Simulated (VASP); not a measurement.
# Cu (Fm-3m) in VASP: single point with PBE

Aim: the single point of Cu with PBE.

Everything below comes from runs of VASP 6.6.1. Logs are shortened: lines on timing, memory, paths and dates and some standing lists are left out, and cuts for length are marked.

### Step 1. The cell of the first run

The structure is cubic, space group Fm-3m (No. 225). The conventional cell has a = 3.630 Å, b = 3.630 Å, c = 3.630 Å, α = 90.00°, β = 90.00°, γ = 90.00°. Cu (site symmetry m-3m) has 12 Cu at 2.57 Å within 3.4 Å.

### Step 2. Single point, PBE, collinear spin, zero start

Input file INCAR:

```
SYSTEM = Cu
ALGO = Normal
EDIFF = 1E-6
ENCUT = 600
GGA = PE
GGA_COMPAT = .FALSE.
ISIF = 2
ISMEAR = -5
ISPIN = 2
LASPH = .TRUE.
LCHARG = .TRUE.
LELF = .TRUE.
LMAXMIX = 4
LORBIT = 11
LREAL = .FALSE.
LVHAR = .TRUE.
LWAVE = .FALSE.
MAGMOM = 0 0 0 0
NBANDS = 34
NELM = 200
PREC = Accurate
SIGMA = 0.05
```

Input file KPOINTS:

```
k-points
0
G
  6 6 6
  0 0 0
```

Input file POSCAR:

```
Cu
1.0
    3.6300000000      0.0000000000      0.0000000000
    0.0000000000      3.6300000000      0.0000000000
    0.0000000000      0.0000000000      3.6300000000
Cu
4
Direct
    0.0000000000      0.0000000000      0.0000000000
    0.0000000000      0.5000000000      0.5000000000
    0.5000000000      0.0000000000      0.5000000000
    0.5000000000      0.5000000000      0.0000000000
```

Potentials or basis: VASP PAW PBE potentials, release 64 (Cu).

Command:

```console
cat potpaw_PBE.64/Cu/POTCAR > POTCAR
mpirun -np 1 vasp_std > vasp.out
```

OUTCAR:

```text
SYSTEM = Cu
   EDIFF = 1E-6
   ENCUT = 600
   GGA = PE
   ISIF = 2
   ISMEAR = -5
   ISPIN = 2
   LASPH = .TRUE.
   LORBIT = 11
   LREAL = .FALSE.
   NELM = 200
   PREC = Accurate

 ion  position               nearest neighbor table
   1  0.000  0.000  0.000-   2 2.57   3 2.57   4 2.57   2 2.57   3 2.57   2 2.57   4 2.57   2 2.57
                             3 2.57   4 2.57   3 2.57   4 2.57
   2  0.000  0.500  0.500-   1 2.57   3 2.57   4 2.57   1 2.57   4 2.57   1 2.57   3 2.57   1 2.57
                             3 2.57   4 2.57   4 2.57   3 2.57
   3  0.500  0.000  0.500-   1 2.57   2 2.57   4 2.57   1 2.57   4 2.57   2 2.57   4 2.57   4 2.57
                             1 2.57   2 2.57   1 2.57   2 2.57
   4  0.500  0.500  0.000-   1 2.57   2 2.57   3 2.57   2 2.57   3 2.57   1 2.57   3 2.57   3 2.57
                             1 2.57   2 2.57   2 2.57   1 2.57

  LATTYP: Found a simple cubic cell.
 ALAT       =     3.6300000000

  Lattice vectors:

 A1 = (   3.6300000000,   0.0000000000,   0.0000000000)
 A2 = (   0.0000000000,   3.6300000000,   0.0000000000)
 A3 = (   0.0000000000,   0.0000000000,   3.6300000000)

Analysis of symmetry for initial positions (statically):
=====================================================================
 Subroutine PRICEL returns following result:

  LATTYP: Found a face centered cubic cell.
 ALAT       =     3.6300000000
[... 12 lines left out ...]
 Subroutine GETGRP returns: Found 48 space group operations
 (whereof 48 operations were pure point group operations)
 out of a pool of 48 trial point group operations.

The static configuration has the point symmetry O_h .

Analysis of symmetry for dynamics (positions and initial velocities):
=====================================================================
 Subroutine PRICEL returns following result:

  LATTYP: Found a face centered cubic cell.
 ALAT       =     3.6300000000
[... 12 lines left out ...]
 Subroutine GETGRP returns: Found 48 space group operations
 (whereof 48 operations were pure point group operations)
 out of a pool of 48 trial point group operations.

The dynamic configuration has the point symmetry O_h .

Analysis of structural, dynamic, and magnetic symmetry:
=====================================================================
 Subroutine PRICEL returns following result:

  LATTYP: Found a face centered cubic cell.
 ALAT       =     3.6300000000
[... 12 lines left out ...]
 Subroutine GETGRP returns: Found 48 space group operations
 (whereof 48 operations were pure point group operations)
 out of a pool of 48 trial point group operations.

The overall configuration has the point symmetry O_h .

 Subroutine INISYM returns: Found 48 space group operations
 (whereof 48 operations are pure point group operations),
 and found     4 'primitive' translations

----------------------------------------------------------------------------------------

                                     Primitive cell

  volume of cell :      11.9580

  direct lattice vectors                    reciprocal lattice vectors
     1.815000000 -1.815000000  0.000000000     0.275482094 -0.275482094 -0.275482094
     1.815000000  0.000000000  1.815000000     0.275482094  0.275482094  0.275482094
     0.000000000 -1.815000000  1.815000000    -0.275482094 -0.275482094  0.275482094

  length of vectors
     2.566797616  2.566797616  2.566797616     0.477148983  0.477148983  0.477148983

  position of ions in fractional coordinates (direct lattice)
     0.000000000  0.000000000  0.000000000

  ion indices of the primitive-cell ions
   primitive index   ion index
                 1           1

----------------------------------------------------------------------------------------

 KPOINTS: k-points

Automatic generation of k-mesh.
 Grid dimensions read from file:
 generate k-points for:    6    6    6

 Generating k-lattice:

  Cartesian coordinates                     Fractional coordinates (reciprocal lattice)
     0.045913682  0.000000000  0.000000000     0.166666667  0.000000000  0.000000000
     0.000000000  0.045913682  0.000000000     0.000000000  0.166666667  0.000000000
     0.000000000  0.000000000  0.045913682     0.000000000  0.000000000  0.166666667

  Length of vectors
     0.045913682  0.045913682  0.045913682

  Shift w.r.t. Gamma in fractional coordinates (k-lattice)
     0.000000000  0.000000000  0.000000000

 TETIRR: Found    104 inequivalent tetrahedra from     1296

 Subroutine IBZKPT returns following result:
 ===========================================

 Found     20 irreducible k-points:

 Following reciprocal coordinates:
            Coordinates               Weight
  0.000000  0.000000  0.000000      1.000000
  0.166667  0.000000  0.000000      6.000000
  0.333333  0.000000  0.000000      6.000000
  0.500000  0.000000  0.000000      3.000000
  0.166667  0.166667  0.000000     12.000000
  0.333333  0.166667  0.000000     24.000000
[... 12 lines left out ...]
  0.500000  0.500000  0.333333      6.000000
  0.500000  0.500000  0.500000      1.000000
   k-points           NKPTS =     20   k-points in BZ     NKDIM =     20   number of bands    NBANDS=     34
   number of dos      NEDOS =    301   number of ions     NIONS =      4
   total plane-waves  NPLWV =  27000
   dimension x,y,z NGX =    30 NGY =   30 NGZ =   30
   dimension x,y,z NGXF=    60 NGYF=   60 NGZF=   60
   ions per type =               4
   NGX,Y,Z   is equivalent  to a cutoff of  13.74, 13.74, 13.74 a.u.
   NGXF,Y,Z  is equivalent  to a cutoff of  27.48, 27.48, 27.48 a.u.
 SYSTEM =  Cu
   PREC   = accura    normal or accurate (medium, high low for compatibility)
   ISTART =      0    job   : 0-new  1-cont  2-samecut
   ICHARG =      2    charge: 1-file 2-atom 10-const
   ISPIN  =      2    spin polarized calculation?
   LNONCOLLINEAR =      F non collinear calculations
   LSORBIT =      F    spin-orbit coupling
   LASPH  =      T    aspherical Exc in radial PAW
   ENCUT  =  600.0 eV  44.10 Ry    6.64 a.u.   7.25  7.25  7.25*2*pi/ulx,y,z
   NELM   =    200;   NELMIN=  2; NELMDL= -5     # of ELM steps
   EDIFF  = 0.1E-05   stopping-criterion for ELM
   LREAL  =      F    real-space projection
   EDIFFG = 0.1E-04   stopping-criterion for IOM
   NSW    =      0    number of steps for IOM
   IBRION =     -1    ionic relax: 0-MD 1-quasi-New 2-CG
   NFREE  =      0    steps in history (QN), initial steepest desc. (CG)
   ISIF   =      2    stress and relaxation
   ISYM   =      2    0-nonsym 1-usesym 2-fastsym
   POTIM  = 0.5000    time-step for ionic-motion
   TEBEG  =    0.0;   TEEND  =   0.0 temperature during run
   PSTRESS=    0.0 pullay stress
   NELECT =      44.0000    total number of electrons
   NUPDOWN=      -1.0000    fix difference up-down
   EMIN   =  10.00;   EMAX   =-10.00  energy-range for DOS
   EFERMI =   0.00;   METHOD = LEGACY
   ISMEAR =    -5;   SIGMA  =   0.05  broadening in eV -4-tet -1-fermi 0-gaus
   EFERMI_NEDOS =   21; number of points for ismear=-14 and -15
   IALGO  =     38    algorithm
   IMIX   =      4    mixing-type and parameters
     AMIX     =   0.40;   BMIX     =  1.00
     AMIX_MAG =   1.60;   BMIX_MAG =  1.00
  volume/ion in A,a.u.               =      11.96        80.70
  Fermi-wavevector in a.u.,A,eV,Ry     =   1.592157  3.008740 34.490258  2.534962
  Thomas-Fermi vector in A             =   2.690585
   LORBIT       =     11    0 simple, 1 ext, 2 COOP (PROOUT), +10 PAW based schemes
   GGA     = PE    functional components
   LHFCALC =     F    Hartree Fock is set to
   AEXX    =    0.0000 exact exchange contribution
   IVDW    =     0    specifies the selected vdW correction
   LEPSILON=     F    determine dielectric tensor
   LRPA    =     F    only Hartree local field effects (RPA)
 spin polarized calculation
 Fermi weights with tetrahedron method with Bloechl corrections
  energy-cutoff  :      600.00
  volume of cell :       47.83
 maximum number of plane-waves:      1628
 NGX is ok and might be reduce to    30

 number of electron      43.9999971 magnetization       0.0000063

 number of electron      43.9999971 magnetization      -0.0000010

 Free energy of the ion-electron system (eV)
  ---------------------------------------------------
  ext. energy  EPLUGINS =         0.00000000
  ---------------------------------------------------
  free energy    TOTEN  =       -14.88779485 eV

  energy without entropy =      -14.88779485  energy(sigma->0) =      -14.88779485

 E-fermi :   7.5495     XC(G=0): -12.6545

 val. band max:        7.8990062515   @ k =   0.3333   0.3333   0.3333
 cond. band min:       7.0664947819   @ k =   0.5000   0.5000   0.1667
 fundamental gap:     -0.8325114695
 Fermi energy:         7.5494897188

 spin component 1

 k-point     1 :       0.0000    0.0000    0.0000
  band No.  band energies     occupation
      1      -1.8248      1.00000
      2       2.6223      1.00000
      3       2.6223      1.00000
      4       2.6223      1.00000
      5       3.0731      1.00000
      6       3.0731      1.00000
[... 729 lines left out ...]
     33      29.3097      0.00000
     34      29.3097      0.00000
 Fermi energy:         7.5494897188

 spin component 2

 k-point     1 :       0.0000    0.0000    0.0000
  band No.  band energies     occupation
      1      -1.8248      1.00000
      2       2.6223      1.00000
      3       2.6223      1.00000
      4       2.6223      1.00000
      5       3.0731      1.00000
      6       3.0731      1.00000
[... 729 lines left out ...]
     33      29.3097      0.00000
     34      29.3097      0.00000

------------------------ aborting loop because EDIFF is reached ----------------------------------------

  FORCE on cell =-STRESS in cart. coord.  units (eV):
  Direction    XX          YY          ZZ          XY          YZ          ZX
  --------------------------------------------------------------------------------------
  -------------------------------------------------------------------------------------
  Total        0.1831216      0.1831216      0.1831216     -0.0000000     -0.0000000      0.0000000
  in kB        6.1338107      6.1338107      6.1338107     -0.0000000     -0.0000000      0.0000000
  external PRESSURE =       6.1338107 kB  Pullay stress =       0.0000000 kB

 VOLUME and BASIS-vectors are now :
 -----------------------------------------------------------------------------
  energy-cutoff  :      600.00
  volume of cell :       47.83
      direct lattice vectors                 reciprocal lattice vectors
     3.630000000  0.000000000  0.000000000     0.275482094  0.000000000  0.000000000
     0.000000000  3.630000000  0.000000000     0.000000000  0.275482094  0.000000000
     0.000000000  0.000000000  3.630000000     0.000000000  0.000000000  0.275482094

 POSITION                                       TOTAL-FORCE (eV/Angst)
 -----------------------------------------------------------------------------------
      0.00000      0.00000      0.00000         0.000000     -0.000000      0.000000
      0.00000      1.81500      1.81500        -0.000000      0.000000      0.000000
      1.81500      0.00000      1.81500         0.000000     -0.000000      0.000000
      1.81500      1.81500      0.00000        -0.000000     -0.000000     -0.000000
 -----------------------------------------------------------------------------------
    total drift:                                0.000000      0.000000     -0.000000

  FREE ENERGIE OF THE ION-ELECTRON SYSTEM (eV)
  ---------------------------------------------------
  free  energy   TOTEN  =       -14.8877948519 eV

  energy  without entropy=      -14.8877948519  energy(sigma->0) =      -14.88779485

 total charge

# of ion       s       p       d       tot
------------------------------------------
    1        0.444   0.374   9.171   9.988
    2        0.444   0.374   9.171   9.988
    3        0.444   0.374   9.171   9.988
    4        0.444   0.374   9.171   9.988
--------------------------------------------------
tot          1.775   1.495  36.684  39.953

 magnetization (x)

# of ion       s       p       d       tot
------------------------------------------
    1        0.000   0.000  -0.000   0.000
    2        0.000   0.000  -0.000   0.000
    3        0.000   0.000  -0.000   0.000
    4        0.000   0.000  -0.000   0.000
--------------------------------------------------
tot          0.000   0.000  -0.000   0.000
```

Run time: 82 s. Hardware: 1 thread of Intel Xeon (Emerald Rapids), shared host; peak memory 0.21 GiB.

What came out:

```yaml
Free_energy: -14.8878 eV
Pressure: 0.6 GPa
Band_gap_on_the_k_mesh: zero (filled and empty bands overlap)
Net_moment: 0.00 μB per cell
Valence_electrons_inside_the_program's_atomic_spheres: Cu 9.99
```

Levels at points of the mesh, in eV from the Fermi level:
Spin up:
| k point | band 19 | band 20 | band 21 | band 22 | band 23 | band 24 | band 25 | band 26 |
| --- | --- | --- | --- | --- | --- | --- | --- | --- |
| (0.00, 0.00, 0.00) | -1.61 | -1.61 | -1.61 | 1.39 | 1.39 | 1.39 | 6.91 | 6.91 |
| (0.50, 0.00, 0.00) | -2.04 | -2.04 | -1.61 | -1.61 | 6.04 | 6.04 | 6.04 | 6.04 |
| (0.50, 0.50, 0.00) | -2.31 | -2.31 | -0.44 | -0.44 | -0.44 | -0.44 | 9.51 | 9.51 |
| (0.50, 0.50, 0.50) | -1.75 | -1.75 | -1.08 | -1.08 | -1.08 | -1.08 | 3.58 | 3.58 |
Spin down:
```tsv
k point	band 19	band 20	band 21	band 22	band 23	band 24	band 25	band 26
(0.00, 0.00, 0.00)	-1.61	-1.61	-1.61	1.39	1.39	1.39	6.91	6.91
(0.50, 0.00, 0.00)	-2.04	-2.04	-1.61	-1.61	6.04	6.04	6.04	6.04
(0.50, 0.50, 0.00)	-2.31	-2.31	-0.44	-0.44	-0.44	-0.44	9.51	9.51
(0.50, 0.50, 0.50)	-1.75	-1.75	-1.08	-1.08	-1.08	-1.08	3.58	3.58
```

Caveat: tetrahedron occupations give inexact forces and stress in metals.
